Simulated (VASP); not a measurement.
# TiAl3 (I4/mmm) in VASP: further runs

The runs below take TiAl3 through single point, relaxation of shape and atoms at fixed volume, with PBE.

Everything below comes from runs of VASP 6.6.1. Logs are shortened: lines on timing, memory, paths and dates and some standing lists are left out, and cuts for length are marked.

### 1 The cell of the first run

It takes space group I4/mmm (No. 139, tetragonal). Conventional cell: a = 3.688 Å, b = 3.688 Å, c = 8.248 Å, α = 90.00°, β = 90.00°, γ = 90.00°. Ti (site symmetry 4/mmm) has 12 Al at 2.61 to 2.77 Å within 3.4 Å. Al (site symmetry 4/mmm) has 4 Ti at 2.61 Å and 8 Al at 2.77 Å within 3.4 Å. Al (site symmetry -4m2) has 8 Al at 2.61 to 2.77 Å and 4 Ti at 2.77 Å within 3.4 Å.

### 2 Single point, PBE (14.03 Å³/atom)

File INCAR:

```
PREC = Accurate
ENCUT = 520
EDIFF = 1E-6
ISMEAR = 0
SIGMA = 0.1
LREAL = F
LASPH = T
NELM = 60
ALGO = Fast
ISIF = 2
LWAVE = F
LCHARG = F
GGA = PE
NBANDS = 18
```

File KPOINTS:

```
Automatic mesh
0
Gamma
  16 16 16
```

File POSCAR:

```
TiAl3
1.0
   -1.8442069217      1.8442069217      4.1237585252
    1.8442069217     -1.8442069217      4.1237585252
    1.8442069217      1.8442069217     -4.1237585252
Ti Al
1 3
Direct
    0.0000000000      0.0000000000      0.0000000000
    0.5000000000      0.5000000000      0.0000000000
    0.7500000000      0.2500000000      0.5000000000
    0.2500000000      0.7500000000      0.5000000000
```

Potentials or basis: VASP PAW PBE potentials, release 64 (Ti_sv, Al).

Run with:

```console
$ cat potpaw_PBE.64/Ti_sv/POTCAR potpaw_PBE.64/Al/POTCAR > POTCAR
$ mpirun -np 1 vasp_std > vasp.out
```

OUTCAR:

```text
PREC = Accurate
   ENCUT = 520
   EDIFF = 1E-6
   ISMEAR = 0
   LREAL = F
   LASPH = T
   NELM = 60
   ISIF = 2
   GGA = PE

 ion  position               nearest neighbor table
   1  0.000  0.000  0.000-   2 2.61   2 2.61   2 2.61   2 2.61   4 2.77   3 2.77   4 2.77   4 2.77
                             3 2.77   3 2.77   4 2.77   3 2.77
   2  0.500  0.500  0.000-   1 2.61   1 2.61   1 2.61   1 2.61   4 2.77   3 2.77   4 2.77   3 2.77
                             4 2.77   4 2.77   3 2.77   3 2.77
   3  0.750  0.250  0.500-   4 2.61   4 2.61   4 2.61   4 2.61   2 2.77   1 2.77   2 2.77   1 2.77
                             2 2.77   2 2.77   1 2.77   1 2.77
   4  0.250  0.750  0.500-   3 2.61   3 2.61   3 2.61   3 2.61   2 2.77   1 2.77   2 2.77   2 2.77
                             1 2.77   1 2.77   2 2.77   1 2.77

  LATTYP: Found a body centered tetragonal cell.
 ALAT       =     3.6884138434
 C/A-ratio  =     2.2360606484

  Lattice vectors:

 A1 = (  -1.8442069217,   1.8442069217,   4.1237585252)
 A2 = (   1.8442069217,  -1.8442069217,   4.1237585252)
 A3 = (   1.8442069217,   1.8442069217,  -4.1237585252)

Analysis of symmetry for initial positions (statically):
=====================================================================
 Subroutine PRICEL returns:
 Original cell was already a primitive cell.

 Routine SETGRP: Setting up the symmetry group for a
 body centered tetragonal supercell.

 Subroutine GETGRP returns: Found 16 space group operations
 (whereof 16 operations were pure point group operations)
 out of a pool of 16 trial point group operations.

The static configuration has the point symmetry D_4h.

Analysis of symmetry for dynamics (positions and initial velocities):
=====================================================================
 Subroutine PRICEL returns:
 Original cell was already a primitive cell.

 Routine SETGRP: Setting up the symmetry group for a
 body centered tetragonal supercell.

 Subroutine GETGRP returns: Found 16 space group operations
 (whereof 16 operations were pure point group operations)
 out of a pool of 16 trial point group operations.

The dynamic configuration has the point symmetry D_4h.

 Subroutine INISYM returns: Found 16 space group operations
 (whereof 16 operations are pure point group operations),
 and found     1 'primitive' translations

----------------------------------------------------------------------------------------

                                     Primitive cell

  volume of cell :      56.1012

  direct lattice vectors                    reciprocal lattice vectors
    -1.844206922  1.844206922  4.123758525     0.000000000  0.271119251  0.121248613
     1.844206922 -1.844206922  4.123758525     0.271119251  0.000000000  0.121248613
     1.844206922  1.844206922 -4.123758525     0.271119251  0.271119251  0.000000000

  length of vectors
     4.879301458  4.879301458  4.879301458     0.296996422  0.296996422  0.383420522

  position of ions in fractional coordinates (direct lattice)
     0.000000000  0.000000000  0.000000000
     0.500000000  0.500000000  0.000000000
     0.750000000  0.250000000  0.500000000
     0.250000000  0.750000000  0.500000000

  ion indices of the primitive-cell ions
   primitive index   ion index
                 1           1
                 2           2
                 3           3
                 4           4

----------------------------------------------------------------------------------------

 KPOINTS: Automatic mesh

Automatic generation of k-mesh.
 Grid dimensions read from file:
 generate k-points for:   16   16   16

 Generating k-lattice:

  Cartesian coordinates                     Fractional coordinates (reciprocal lattice)
     0.000000000  0.016944953  0.007578038     0.062500000  0.000000000  0.000000000
     0.016944953  0.000000000  0.007578038     0.000000000  0.062500000  0.000000000
     0.016944953  0.016944953  0.000000000     0.000000000  0.000000000  0.062500000

  Length of vectors
     0.018562276  0.018562276  0.023963783

  Shift w.r.t. Gamma in fractional coordinates (k-lattice)
     0.000000000  0.000000000  0.000000000

 Subroutine IBZKPT returns following result:
 ===========================================

 Found    349 irreducible k-points:

 Following reciprocal coordinates:
            Coordinates               Weight
  0.000000  0.000000  0.000000      1.000000
  0.062500  0.000000  0.000000      8.000000
  0.125000  0.000000  0.000000      8.000000
  0.187500  0.000000  0.000000      8.000000
  0.250000  0.000000  0.000000      8.000000
  0.312500  0.000000  0.000000      8.000000
[... 16 lines left out ...]
 -0.125000  0.062500  0.000000     16.000000
 -0.062500  0.062500  0.000000      4.000000
 [... further k-points ...]
   k-points           NKPTS =    349   k-points in BZ     NKDIM =    349   number of bands    NBANDS=     18
   number of dos      NEDOS =    301   number of ions     NIONS =      4
[... 38 lines left out ...]
  Fermi-wavevector in a.u.,A,eV,Ry     =   1.179842  2.229578 18.939671  1.392027
  Thomas-Fermi vector in A             =   2.316145
   LORBIT       =      0    0 simple, 1 ext, 2 COOP (PROOUT), +10 PAW based schemes
   GGA     = PE    functional components
   LHFCALC =     F    Hartree Fock is set to
   AEXX    =    0.0000 exact exchange contribution
   IVDW    =     0    specifies the selected vdW correction
   LEPSILON=     F    determine dielectric tensor
   LRPA    =     F    only Hartree local field effects (RPA)
 non-spin polarized calculation
 RMM-DIIS sequential band-by-band and
 Gauss-broadening in eV      SIGMA  =   0.10
  energy-cutoff  :      520.00
  volume of cell :       56.10
 maximum number of plane-waves:      1536
   NGX = 19   NGY = 19   NGZ = 19

 number of electron      21.0000003 magnetization

 Free energy of the ion-electron system (eV)
  ---------------------------------------------------
  ext. energy  EPLUGINS =         0.00000000
  ---------------------------------------------------
  free energy    TOTEN  =       -20.29119772 eV

  energy without entropy =      -20.28335858  energy(sigma->0) =      -20.28727815

 E-fermi :   9.5156     XC(G=0): -11.2380

 val. band max:        9.5119266758   @ k =  -0.3750   0.4375   0.3125
 cond. band min:       9.5188057404   @ k =  -0.1250   0.3750   0.0625
 fundamental gap:      0.0068790646
 Fermi energy:         9.5155780582

 k-point     1 :       0.0000    0.0000    0.0000
  band No.  band energies     occupation
      1     -46.6097      2.00000
      2     -22.9586      2.00000
      3     -22.9586      2.00000
      4     -22.8785      2.00000
      5      -1.1965      2.00000
      6       6.5568      2.00000
[... 10 lines left out ...]
     17      13.8856      0.00000
     18      13.9738      0.00000

 k-point     2 :       0.0625    0.0000    0.0000
  band No.  band energies     occupation
      1     -46.6096      2.00000
      2     -22.9604      2.00000
      3     -22.9585      2.00000
      4     -22.8784      2.00000
      5      -1.1433      2.00000
      6       6.2492      2.00000
[... 10 lines left out ...]
     17      13.9717      0.00000
     18      14.1955      0.00000

 k-point     3 :       0.1250    0.0000    0.0000
  band No.  band energies     occupation
      1     -46.6094      2.00000
      2     -22.9653      2.00000
      3     -22.9582      2.00000
      4     -22.8782      2.00000
      5      -0.9846      2.00000
      6       5.8761      2.00000
[... 10 lines left out ...]
     17      14.0292      0.00000
     18      14.8842      0.00000

 k-point     4 :       0.1875    0.0000    0.0000
  band No.  band energies     occupation
      1     -46.6090      2.00000
      2     -22.9728      2.00000
      3     -22.9577      2.00000
      4     -22.8779      2.00000
      5      -0.7224      2.00000
      6       5.4765      2.00000
[... 375 lines left out ...]
      4     -22.8775      2.00000
      5      -0.7217      2.00000
      6       5.7824      2.00000
[... 10 lines left out ...]
     17      14.3379      0.00000
     18      15.6892      0.00000

 k-point    23 :      -0.1250    0.0625    0.0000
  band No.  band energies     occupation
      1     -46.6093      2.00000
      2     -22.9652      2.00000
      3     -22.9599      2.00000
      4     -22.8779      2.00000
      5      -0.9666      2.00000
      6       6.2486      2.00000
[... 10 lines left out ...]
     17      14.1561      0.00000
     18      14.8931      0.00000

 k-point    24 :      -0.0625    0.0625    0.0000
  band No.  band energies     occupation
      1     -46.6096      2.00000
      2     -22.9604      2.00000
      3     -22.9601      2.00000
      4     -22.8782      2.00000
      5      -1.1078      2.00000
      6       6.6324      2.00000
[... 10 lines left out ...]
     17      14.0442      0.00000
     18      14.2392      0.00000

 [... further k-points ...]

------------------------ aborting loop because EDIFF is reached ----------------------------------------

  FORCE on cell =-STRESS in cart. coord.  units (eV):
  Direction    XX          YY          ZZ          XY          YZ          ZX
  --------------------------------------------------------------------------------------
  -------------------------------------------------------------------------------------
  Total        6.1034951      6.1034951      6.0749556      0.0000000      0.0000000      0.0000000
  in kB      174.3077382    174.3077382    173.4926898      0.0000000      0.0000000      0.0000000
  external PRESSURE =     174.0360554 kB  Pullay stress =       0.0000000 kB

 VOLUME and BASIS-vectors are now :
 -----------------------------------------------------------------------------
  energy-cutoff  :      520.00
  volume of cell :       56.10
      direct lattice vectors                 reciprocal lattice vectors
    -1.844206922  1.844206922  4.123758525     0.000000000  0.271119251  0.121248613
     1.844206922 -1.844206922  4.123758525     0.271119251  0.000000000  0.121248613
     1.844206922  1.844206922 -4.123758525     0.271119251  0.271119251  0.000000000

 POSITION                                       TOTAL-FORCE (eV/Angst)
 -----------------------------------------------------------------------------------
      0.00000      0.00000      0.00000         0.000000     -0.000000      0.000000
      0.00000      0.00000      4.12376         0.000000     -0.000000      0.000000
     -0.00000      1.84421      2.06188         0.000000     -0.000000      0.000000
      1.84421     -0.00000      2.06188        -0.000000      0.000000     -0.000000
 -----------------------------------------------------------------------------------
    total drift:                               -0.000000      0.000000      0.000000

  FREE ENERGIE OF THE ION-ELECTRON SYSTEM (eV)
  ---------------------------------------------------
  free  energy   TOTEN  =       -20.2911977222 eV

  energy  without entropy=      -20.2833585780  energy(sigma->0) =      -20.28727815
```

Run time: 7.9 min. Hardware: 1 thread of Intel Xeon 6975P-C (Granite Rapids), shared host; peak memory 0.46 GiB.

Results:

* Free energy: -20.2912 eV
* Pressure: 17.4 GPa
* Band gap on the k mesh: zero (an odd number of electrons rules out a gap without spin polarisation)

Stress tensor (GPa, compression positive):
```
17.43  0.00  0.00
 0.00 17.43  0.00
 0.00  0.00 17.35
```

Caveat: the cell stands under pressure.

### 3 Single point, PBE (14.50 Å³/atom)

This run uses another cell than the first one, of 14.50 Å³/atom.

File INCAR:

```
  ALGO = Fast
  EDIFF = 1E-6
  ENCUT = 520
  GGA = PE
  ISIF = 2
  ISMEAR = 0
  LASPH = T
  LCHARG = F
  LREAL = F
  LWAVE = F
  NBANDS = 18
  NELM = 60
  PREC = Accurate
  SIGMA = 0.1
```

File KPOINTS:

```
k-points
0
Gamma
  16 16 16
```

File POSCAR:

```
TiAl3
1.0
   -1.8649300823      1.8649300823      4.1700967692
    1.8649300823     -1.8649300823      4.1700967692
    1.8649300823      1.8649300823     -4.1700967692
Ti Al
1 3
Direct
    0.0000000000      0.0000000000      0.0000000000
    0.5000000000      0.5000000000      0.0000000000
    0.7500000000      0.2500000000      0.5000000000
    0.2500000000      0.7500000000      0.5000000000
```

Potentials or basis: VASP PAW PBE potentials, release 64 (Ti_sv, Al).

Run with:

```console
$ cat potpaw_PBE.64/Ti_sv/POTCAR potpaw_PBE.64/Al/POTCAR > POTCAR
$ mpirun -np 1 vasp_std > vasp.out
```

Wall time 10 min (1 thread of Intel Xeon 6975P-C (Granite Rapids), shared host); peak memory 0.5 GiB.

The run converged. Its results:

| Item | Value |
| --- | --- |
| Free energy | -20.4665 eV |
| Pressure | 12.0 GPa |
| Band gap on the k mesh | zero (an odd number of electrons rules out a gap without spin polarisation) |

Levels at points of the mesh, in eV from the Fermi level:
| k point | band 9 | band 10 | band 11 | band 12 | band 13 | band 14 |
| --- | --- | --- | --- | --- | --- | --- |
| (0.00, 0.00, 0.00) | -1.32 | -1.32 | 0.90 | 1.90 | 1.90 | 2.25 |
| (0.50, 0.00, 0.00) | -1.13 | -0.30 | 0.54 | 2.01 | 2.20 | 2.97 |
| (0.50, 0.50, 0.00) | -2.78 | -2.25 | -1.08 | 1.97 | 2.16 | 2.85 |
| (0.50, 0.50, 0.50) | -0.91 | -0.28 | 0.74 | 0.74 | 1.04 | 3.22 |

Caveat: the cell stands under pressure.

### 4 Single point, PBE (15.46 Å³/atom)

This run uses another cell than the first one, of 15.46 Å³/atom.

File INCAR:

```
SYSTEM = TiAl3
  PREC = Accurate
  ENCUT = 520
  EDIFF = 1E-7
  ISMEAR = 0
  SIGMA = 0.1
  LREAL = .False.
  LASPH = .True.
  NELM = 60
  ALGO = Fast
  ISIF = 2
  LWAVE = .False.
  LCHARG = .False.
  GGA = PE
  NBANDS = 18
```

File KPOINTS:

```
Automatic mesh
0
Gamma
  16 16 16
  0 0 0
```

File POSCAR:

```
TiAl3
1.0
   -1.9041502520      1.9041502520      4.2638228706
    1.9041502520     -1.9041502520      4.2638228706
    1.9041502520      1.9041502520     -4.2638228706
Ti Al
1 3
Direct
    0.0000000000      0.0000000000      0.0000000000
    0.5000000000      0.5000000000      0.0000000000
    0.7500000000      0.2500000000      0.5000000000
    0.2500000000      0.7500000000      0.5000000000
```

Run with:

```console
$ cat potpaw_PBE.64/Ti_sv/POTCAR potpaw_PBE.64/Al/POTCAR > POTCAR
$ mpirun -np 1 vasp_std > vasp.out
```

It took 14 min on 1 thread of Intel Xeon 6975P-C (Granite Rapids), shared host; peak memory 0.53 GiB.

The run converged. Its results:

```yaml
Free_energy: -20.6457 eV
Pressure: 3.4 GPa
Band_gap_on_the_k_mesh: zero (an odd number of electrons rules out a gap without spin polarisation)
```

Stress tensor (GPa, compression positive):
```
3.36 0.00 0.00
0.00 3.36 0.00
0.00 0.00 3.44
```

Levels at points of the mesh, in eV from the Fermi level:
```
           k point  band 8  band 9  band 10  band 11  band 12  band 13  band 14  band 15
(0.00, 0.00, 0.00)   -1.44   -1.25    -1.25     0.84     1.76     1.76     2.23     2.54
(0.50, 0.00, 0.00)   -2.96   -1.08    -0.27     0.51     1.85     2.10     2.76     3.19
(0.50, 0.50, 0.00)   -3.81   -2.73    -2.22    -1.01     1.81     1.99     2.72     2.88
(0.50, 0.50, 0.50)   -0.93   -0.93    -0.25     0.71     0.71     0.96     3.10     4.86
```

Caveat: the cell stands under pressure.

### 5 Single point, PBE

This run uses another cell than the first one, of 15.63 Å³/atom.

File INCAR:

```
  PREC = Accurate
  ENCUT = 520
  EDIFF = 1E-6
  ISMEAR = 0
  SIGMA = 0.1
  LREAL = F
  LASPH = T
  NELM = 80
  ALGO = Fast
  ISIF = 2
  LWAVE = F
  LCHARG = F
  GGA = PE
  NBANDS = 18
```

File KPOINTS:

```
regular mesh
0
Gamma
  16 16 16
```

File POSCAR:

```
TiAl3
1.0
   -1.9111067713      1.9111067713      4.2806687947
    1.9111067713     -1.9111067713      4.2806687947
    1.9111067713      1.9111067713     -4.2806687947
Ti Al
1 3
Direct
    0.0000000000      0.0000000000      0.0000000000
    0.5000000000      0.5000000000      0.0000000000
    0.7500000000      0.2500000000      0.5000000000
    0.2500000000      0.7500000000      0.5000000000
```

Run with:

```console
$ cat potpaw_PBE.64/Ti_sv/POTCAR potpaw_PBE.64/Al/POTCAR > POTCAR
$ mpirun -np 1 vasp_std > vasp.out
```

It took 11 min on 1 thread of Intel Xeon 6975P-C (Granite Rapids), shared host; peak memory 0.53 GiB.

It converged, with:

```yaml
Free_energy: -20.6577 eV
Pressure: 2.1 GPa
Band_gap_on_the_k_mesh: zero (an odd number of electrons rules out a gap without spin polarisation)
```

Stress tensor (GPa, compression positive):
```
2.03 0.00 0.00
0.00 2.03 0.00
0.00 0.00 2.12
```

Levels at points of the mesh, in eV from the Fermi level:
```
           k point  band 9  band 10  band 11  band 12  band 13  band 14
(0.00, 0.00, 0.00)   -1.24    -1.24     0.83     1.74     1.74     2.23
(0.50, 0.00, 0.00)   -1.07    -0.26     0.50     1.82     2.09     2.73
(0.50, 0.50, 0.00)   -2.72    -2.21    -1.00     1.78     1.96     2.70
(0.50, 0.50, 0.50)   -0.93    -0.24     0.71     0.71     0.95     3.08
```

### 6 Relaxation of shape and atoms at fixed volume, PBE (16.42 Å³/atom)

This run uses another cell than the first one, of 16.42 Å³/atom.

File INCAR:

```
PREC = Accurate
ENCUT = 600
EDIFF = 1E-6
ISMEAR = 0
SIGMA = 0.1
LREAL = F
LASPH = T
NELM = 60
ALGO = Fast
ISIF = 4
LWAVE = F
LCHARG = F
GGA = PE
IBRION = 2
NSW = 50
EDIFFG = -0.01
```

KPOINTS is that of step 5.

File POSCAR:

```
TiAl3
1.0
   -1.9417110380      1.9417110380      4.3540947488
    1.9417110380     -1.9417110380      4.3540947488
    1.9417110380      1.9417110380     -4.3540947488
Ti Al
1 3
Direct
    0.0000000000      0.0000000000      0.0000000000
    0.5000000000      0.5000000000      0.0000000000
    0.7500000000      0.2500000000      0.5000000000
    0.2500000000      0.7500000000      0.5000000000
```

Potentials or basis: VASP PAW PBE potentials, release 64 (Ti_sv, Al).

Run with:

```console
$ cat potpaw_PBE.64/Ti_sv/POTCAR potpaw_PBE.64/Al/POTCAR > POTCAR
$ mpirun -np 1 vasp_std > vasp.out
```

Run time: 54 min. Hardware: 1 thread of Intel Xeon 8259CL, shared host; peak memory 0.59 GiB.

It converged, with:

- Free energy: -20.6478 eV
- Energy gained by relaxing: 0.0 meV/atom
- Ionic steps: 2
- Pressure after relaxing: -3.0 GPa
- Band gap on the k mesh: zero (an odd number of electrons rules out a gap without spin polarisation)

Final structure:
```yaml
crystal:
  lattice:
    - [-1.94124, 1.94124, 4.35621]
    - [1.94124, -1.94124, 4.35621]
    - [1.94124, 1.94124, -4.35621]
  atoms:
    - { symbol: Ti, position: [0.00000, 0.00000, 0.00000] }
    - { symbol: Al, position: [0.50000, 0.50000, 0.00000] }
    - { symbol: Al, position: [0.75000, 0.25000, 0.50000] }
    - { symbol: Al, position: [0.25000, 0.75000, 0.50000] }
```

Levels at points of the mesh, in eV from the Fermi level:
```csv
k point,band 8,band 9,band 10,band 11,band 12,band 13,band 14
"(0.00, 0.00, 0.00)",-1.32,-1.18,-1.18,0.79,1.66,1.66,2.16
"(0.50, 0.00, 0.00)",-2.97,-1.02,-0.24,0.48,1.70,2.02,2.58
"(0.50, 0.50, 0.00)",-3.65,-2.67,-2.18,-0.95,1.66,1.84,2.61
"(0.50, 0.50, 0.50)",-0.93,-0.93,-0.22,0.68,0.68,0.90,2.99
```

### 7 Summary

```csv
task,cell,cutoff (eV),gap on the mesh (eV),pressure (GPa)
single point,"a = 4.879 Å, angles 135.6, 135.6, 64.6°, 4 atoms",520,none,17.4
single point,"a = 4.934 Å, angles 135.6, 135.6, 64.6°, 4 atoms",520,none,12.0
single point,"a = 5.043 Å, angles 135.6, 135.6, 64.6°, 4 atoms",520,none,3.4
single point,"a = 5.062 Å, angles 135.6, 135.6, 64.5°, 4 atoms",520,none,2.1
relaxation of shape and atoms at fixed volume,"relaxed from a = 5.148 Å, angles 135.7, 135.7, 64.5°, 4 atoms",600,none,-3.0
```

Alike in all rows: level PBE; potentials or basis VASP PAW PBE potentials, release 64 (Ti_sv, Al); no spin polarisation; k mesh 16 × 16 × 16; smearing gaussian 0.1 eV.

Caveats: the cell stands under pressure (at least some runs).

Absolute energies hang on the potentials; compare differences alone.
